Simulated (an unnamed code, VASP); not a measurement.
Pt: VASP beside the unnamed code

The input INCAR:

```
  PREC = Accurate
  ENCUT = 570
  EDIFF = 1E-6
  ISMEAR = -1
  SIGMA = 0.05
  LREAL = F
  LASPH = T
  NELM = 200
  ALGO = Normal
  ISIF = 2
  LWAVE = F
  LCHARG = F
  ISPIN = 2
  MAGMOM = 1
  LORBIT = 11
  LMAXMIX = 4
  GGA = B5
  ALDAX = 1.0
  AGGAX = 1.0
  AGGAC = 1.0
  ALDAC = 0.0
  NBANDS = 19
  GGA_COMPAT = F
```

Contents of KPOINTS:

```
regular mesh
0
Gamma
  22 22 22
```

The input POSCAR:

```
Pt
1.0
    0.0000000000      2.0255415881      2.0255415881
    2.0255415881      0.0000000000      2.0255415881
    2.0255415881      2.0255415881      0.0000000000
Pt
1
Direct
    0.0000000000      0.0000000000      0.0000000000
```

Input for the unnamed code:

```yaml
crystal:
  lattice:
    - [0.0, 2.0255415881, 2.0255415881]
    - [2.0255415881, 0.0, 2.0255415881]
    - [2.0255415881, 2.0255415881, 0.0]
  atoms:
    - { symbol: Pt, position: [0.0, 0.0, 0.0], spin: 1.0 }
hamiltonian:
  xc: blyp
  pseudopotentials:
    kind: paw
    paw:
      Pt: "pseudopotentials/Pt.paw"
basis:
  ecutwfc: 420
  fft_grid_basis: typed
kpoints:
  mp_grid: { grid: [22, 22, 22], shift: [0, 0, 0] }
magnetization:
  spin_polarized: true
scf:
  occupations: { method: fermi_dirac, width: 0.05 }
output:
  stress: true
```

Alike in both runs: task single point; functional BLYP; k mesh 22 × 22 × 22; occupations fermi-dirac, width 0.05 eV; collinear spin.

|  | VASP | unnamed code |
| --- | --- | --- |
| version | VASP 6.6.1 | unnamed code |
| potentials or method | VASP PAW PBE potentials, release 64 (Pt_sv_GW) | plane waves (420 eV) with PAW, scalar-relativistic |
| plane-wave cutoff (eV) | 570 | 420 |
| valence electrons in the cell | 18 | 18 |

VASP gave:

- pressure (GPa): -0.2
- net moment per atom (μB): 0.00

Task: What did the unnamed code give for the same quantities?

Result: Pressure (GPa): 0.1; net moment per atom (μB): 0.00.

VASP's potentials were made for PBE, not for BLYP. The unnamed code's warnings: seeded moment not kept.

Spin-orbit coupling is off throughout.
